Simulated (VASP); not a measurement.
Write the native input for VASP 6.6.1 that does the following.

| Item | Value |
| --- | --- |
| Task | single point |
| Functional | PBE |
| Dispersion | D3(BJ) |
| Potentials or basis | VASP PAW PBE potentials, release 64 (W_sv, Se, Te) |
| Cutoff | 400 eV |
| k mesh | 12 × 12 × 1 |
| Occupations | gaussian, width 0.01 eV |
| Spin | no spin polarisation |
| Dipole correction | yes |
| Further INCAR settings | ALGO = Normal; EDIFF = 1e-06; NBANDS = 20; NELMDL = -8 |

The structure of TeWSe lies in POSCAR:

```
TeWSe
1.0
    3.3410000000      0.0000000000      0.0000000000
   -1.6705000000      2.8933908740      0.0000000000
    0.0000000000      0.0000000000     32.0000000000
W Se Te
1 1 1
Direct
    0.0000000000      0.0000000000      0.5030311486
    0.3333333333      0.6666666667      0.5513359832
    0.6666666667      0.3333333333      0.4453047332
```

One way to write it, as run:

INCAR

```
PREC = Accurate ; ENCUT = 400
EDIFF = 1E-6 ; ISMEAR = 0
SIGMA = 0.01 ; LREAL = False
LASPH = True ; NELM = 120
ALGO = Normal ; ISIF = 2
LWAVE = False ; LCHARG = False
LDIPOL = True ; IDIPOL = 3
DIPOL = 0.5 0.5 0.500 ; GGA = PE
IVDW = 12 ; NBANDS = 20
GGA_COMPAT = False ; NELMDL = -8
```

KPOINTS

```
Automatic mesh
0
Gamma
  12 12 1
```

Potentials or basis: VASP PAW PBE potentials, release 64 (W_sv, Se, Te).

Command:

```sh
$ cat potpaw_PBE.64/W_sv/POTCAR potpaw_PBE.64/Se/POTCAR potpaw_PBE.64/Te/POTCAR > POTCAR
$ mpirun -np 1 vasp_std > vasp.out
```

It gave:

```yaml
Largest_force: 1.843 eV/Å
Band_gap_on_the_k_mesh: 0.02 eV (least direct gap 0.37 eV)
Dispersion_energy_per_atom: -0.381 eV
```

Caveat: spin-orbit coupling is left out, which moves the levels of the heavy elements.

Run time: 4.8 min on 1 thread of Intel Xeon 8481C, with other jobs on the host, peak memory 0.39 GiB.
